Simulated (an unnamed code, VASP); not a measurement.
## One calculation of Si4C, two programs

```
CELL_PARAMETERS angstrom
5.16177 0.00000 0.00000
-2.58089 4.47023 0.00000
0.00000 0.00000 3.51936
ATOMIC_POSITIONS crystal
Si 0.00000 0.00000 0.00000
Si 0.50000 0.00000 0.00000
Si 0.00000 0.50000 0.00000
Si 0.50000 0.50000 0.00000
C 0.00000 0.00000 0.50000
```

Alike in both runs: task relaxation of cell and atoms; functional PBE; k mesh 12 × 12 × 10; occupations gaussian, width 0.1 eV; no spin polarisation.

```csv
,VASP,unnamed code
version,VASP 6.6.1,unnamed code
potentials or method,"VASP PAW PBE potentials, release 64 (Si, C)","scalar-relativistic, plane waves, PAW"
plane-wave cutoff (eV),600,420
valence electrons in the cell,20,20
```

|  | VASP | unnamed code | unnamed code less VASP |
| --- | --- | --- | --- |
| gap on the k mesh at the Fermi level, each at its own relaxed structure (eV) | none | none | - |
| relaxed volume (Å³/atom) | 16.22 | 16.25 | +0.026 |
| relaxed length of the cell vector where the two differ most in proportion (Å) | 5.142 | 5.146 | +0.0040 |

A gap of «none» marks a metal or a gap that the smearing closes.

Run times:

|  | VASP | unnamed code |
| --- | --- | --- |
| wall time | not given | 88 s |
| run on | 1 core | 1 thread |
| processor | Intel Xeon Platinum 8259CL (Skylake/Cascade Lake) | AMD EPYC (Zen 3) |
| launch command | `mpirun -np 1 vasp_std > vasp.out` | `dft run input.yaml --threads 1 --pin off --max-ram 2560MiB --backend cpu --events-out ev --progress --plain --runs-dir out` |

Each run was timed once on a host shared with other jobs, which can slow it. The unnamed code's time covers its whole relaxation, of 6 steps. The unnamed code was a development build.
